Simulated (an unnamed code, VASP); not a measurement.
# Two plane-wave programs on Bi2TeSe2

Contents of INCAR:

```
SYSTEM = Bi2TeSe2
  PREC = Accurate
  ENCUT = 400
  EDIFF = 1E-6
  ISMEAR = 0
  SIGMA = 0.05
  LREAL = .False.
  LASPH = .True.
  NELM = 120
  ALGO = Normal
  ISIF = 2
  LWAVE = .False.
  LCHARG = .False.
  GGA = PE
  NBANDS = 32
  GGA_COMPAT = .False.
  NELMDL = -8
```

File KPOINTS:

```
regular mesh
0
Gamma
  18 18 1
  0 0 0
```

The input POSCAR:

```
Bi2TeSe2
1.0
    4.1830024800      0.0000000000      0.0000000000
   -2.0915012400      3.6225864200      0.0000000000
    0.0000000000      0.0000000000     20.0938858300
Bi Te Se
2 1 2
Direct
    0.3333333300      0.6666666700      0.5938564200
    0.6666666700      0.3333333300      0.4061435800
    0.0000000000      0.0000000000      0.5000000000
    0.3333333300      0.6666666700      0.3234814800
    0.6666666700      0.3333333300      0.6765185200
```

Input for the unnamed code:

```yaml
crystal:
  lattice:
    - [4.18300248, 0.0, 0.0]
    - [-2.09150124, 3.62258642, 0.0]
    - [0.0, 0.0, 20.09388583]
  atoms:
    - { symbol: Bi, position: [0.33333333, 0.66666667, 0.59385642] }
    - { symbol: Bi, position: [0.66666667, 0.33333333, 0.40614358] }
    - { symbol: Te, position: [0.0, 0.0, 0.5] }
    - { symbol: Se, position: [0.33333333, 0.66666667, 0.32348148] }
    - { symbol: Se, position: [0.66666667, 0.33333333, 0.67651852] }
basis:
  ecutwfc: 420
kpoints:
  mp_grid: { grid: [18, 18, 1] }
hamiltonian:
  xc: pbe
scf:
  occupations: { method: gaussian, width: 0.05 }
output:
  forces: true
  eigenvalues: true
  eigenstates:
    nscf_kmesh: { grid: [54, 54, 1] }
    top_band: c6
    de_dk: true
    localisation: true
checkpoint:
  write: ck
  compress: false
  write_wavefunctions: false
  write_every: 100000
```

Alike in both runs: task single point; functional PBE; k mesh 18 × 18 × 1; occupations gaussian, width 0.05 eV; no spin polarisation.

|  | VASP | unnamed code |
| --- | --- | --- |
| version | VASP 6.6.1 | unnamed code |
| potentials or method | VASP PAW PBE potentials, release 64 (Bi_d, Te, Se) | scalar-relativistic, plane waves, PAW |
| plane-wave cutoff (eV) | 400 | 420 |
| valence electrons in the cell | 48 | 78 |

|  | VASP | unnamed code | unnamed code less VASP |
| --- | --- | --- | --- |
| gap on the k mesh at the Fermi level (eV) | 1.05 | 1.05 | 0.000 |
| rms of the force components (eV/Å) | 0.747 | 0.749 | +0.0023 |

Atom by atom the forces differ by 0.003 eV/Å (rms over components). With one functional, cell and mesh, what is left measures potentials, basis and numerics. VASP's potentials hold 48 valence electrons a cell and the unnamed code's 78, so a difference there can come from the potentials and not from the codes.

Neither program's run includes spin-orbit coupling.

How long it took:

- unnamed code: 57 s of wall time on 2 threads of an Intel Xeon Platinum 8581C (Emerald Rapids), started by `dft run input.yaml --threads 2 --pin off --max-ram 5120MiB --backend cpu --events-out ev --progress --plain --runs-dir out`.

Each time is that of a single run on a host shared with other jobs, which can slow it. A run may also have computed things that aren't shown. The unnamed code was a development build.
